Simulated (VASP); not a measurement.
TiS2: relaxation of the atoms with PBE

The system is TiS2.

```xyz
3
Lattice="3.4120 0.0000 0.0000 -1.7060 2.9549 0.0000 0.0000 0.0000 5.6950" Properties=species:S:1:pos:R:3 pbc="T T T"
Ti    0.0066   -0.0050    0.0365
S    -0.0038    1.9716    1.4475
S     1.6924    0.9761    4.2741
```

```json
{
  "Program": "VASP 6.6.1",
  "Task": "relaxation of the atoms",
  "Functional": "PBE",
  "Potentials or basis": "VASP PAW PBE potentials, release 64 (Ti_sv, S)",
  "Cutoff": "450 eV",
  "k mesh": "5 × 5 × 3",
  "Occupations": "gaussian, width 0.01 eV",
  "Spin": "no spin polarisation",
  "Dipole correction": "no",
  "Further INCAR settings": "ALGO = Normal; EDIFF = 1e-07; IBRION = 2; EDIFFG = -0.01; NSW = 50"
}
```

| Quantity | Value |
| --- | --- |
| Energy gained by relaxing | 5.9 meV/atom |
| Ionic steps | 31 |
| Pressure after relaxing | 1.6 GPa |
| Largest force after relaxing | 0.009 eV/Å |
| Band gap on the k mesh | 0.14 eV, indirect (least direct gap 0.72 eV) |

Forces on the atoms (eV/Å):
```
Ti   0.000  0.001  0.004
S    0.007 -0.005  0.001
S   -0.007  0.004 -0.005
```

Stress tensor (GPa, compression positive):
```
 1.35 -0.01  0.06
-0.01  1.35 -0.10
 0.06 -0.10  2.10
```

Step by step:
```csv
step,energy change (eV),largest force (eV/Å),pressure (GPa)
1,0.0000,0.3941,-0.08
2,-0.0076,0.1135,0.61
3,-0.0081,0.0825,0.84
4,-0.0085,0.0275,1.02
5,-0.0085,0.0208,1.09
6,-0.0085,0.0211,1.10
7,-0.0086,0.0157,1.09
8,-0.0086,0.0143,1.08
9,-0.0086,0.0190,1.09
10,-0.0089,0.0546,1.14
11,-0.0105,0.1631,1.30
12,-0.0148,0.1509,1.36
13,-0.0140,0.2534,1.67
14,-0.0164,0.1378,1.44
15,-0.0165,0.1434,1.47
16,-0.0165,0.1435,1.47
17,-0.0165,0.1437,1.47
18,-0.0165,0.1444,1.48
19,-0.0165,0.1463,1.49
20,-0.0165,0.1451,1.48
21,-0.0165,0.1444,1.48
22,-0.0165,0.1425,1.48
23,-0.0166,0.1385,1.48
24,-0.0166,0.1305,1.48
25,-0.0168,0.1146,1.50
26,-0.0171,0.0824,1.51
27,-0.0174,0.0352,1.55
28,-0.0175,0.0282,1.56
29,-0.0175,0.0262,1.56
30,-0.0175,0.0198,1.58
31,-0.0176,0.0089,1.60
```

Final structure:
```xyz
3
Lattice="3.4120 0.0000 0.0000 -1.7060 2.9549 0.0000 0.0000 0.0000 5.6950" Properties=species:S:1:pos:R:3 pbc="T T T"
Ti   -1.6349    2.9451    0.0206
S    -0.0410    1.9625    1.4358
S     1.6652    0.9900    4.3016
```

Levels at points of the mesh, in eV from the valence-band top:
```
           k point  band 9  band 10  band 11  band 12  band 13  band 14  band 15  band 16
(0.00, 0.00, 0.00)   -2.75    -0.17    -0.16     0.00     0.72     0.79     1.04     3.46
```

Run time: 9 min on 1 thread of Intel Xeon 8259CL (shared host), peak memory 0.18 GiB.

Caveat: the k points lie up to 0.43 Å⁻¹ apart. A k mesh can miss the band edges.
